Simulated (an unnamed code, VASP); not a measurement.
One calculation of Tl, two programs

```
CELL_PARAMETERS angstrom
2.01923 -2.36805 0.00000
2.01923 2.36805 0.00000
0.00000 0.00000 2.94074
ATOMIC_POSITIONS crystal
Tl 0.00000 0.00000 0.00000
```

Alike in both runs: task relaxation of cell and atoms; functional PBE; k mesh 6 × 6 × 6; occupations gaussian, width 0.1 eV; no spin polarisation.

|  | VASP | unnamed code |
| --- | --- | --- |
| version | VASP 6.6.1 | unnamed code |
| potentials or method | VASP PAW PBE potentials, release 64 (Tl_d), cutoff 600 eV | scalar-relativistic, plane waves, PAW |
| valence electrons in the cell | 13 | 13 |

VASP gave:

```
gap on the k mesh at the Fermi level, each at its own relaxed structure (eV) : none
relaxed volume (Å³/atom)                                                     : 34.08
relaxed cell length with the largest relative difference (Å)                 : 3.574
```

**Question.** Estimate the unnamed code's values.

**Answer.** gap on the k mesh at the Fermi level, each at its own relaxed structure (eV): none; relaxed volume (Å³/atom): 33.24; relaxed cell length with the largest relative difference (Å): 3.444.

A gap of «none» marks a metal or a gap that the smearing closes.

Neither program's run includes spin-orbit coupling. Noted on VASP's run: the volume moved by over 15 %.

Cost of the runs:

- unnamed code: 19 s of wall time on 1 thread of an Arm Neoverse N1, started by `dft run input.yaml --threads 1 --pin off --max-ram 2560MiB --backend cpu --events-out ev --progress --plain --runs-dir out`.

Each time is that of a single run on a host shared with other jobs, which can slow it. The unnamed code's time covers its whole relaxation, of 10 steps. The unnamed code was a development build. These times show the scale of the cost.
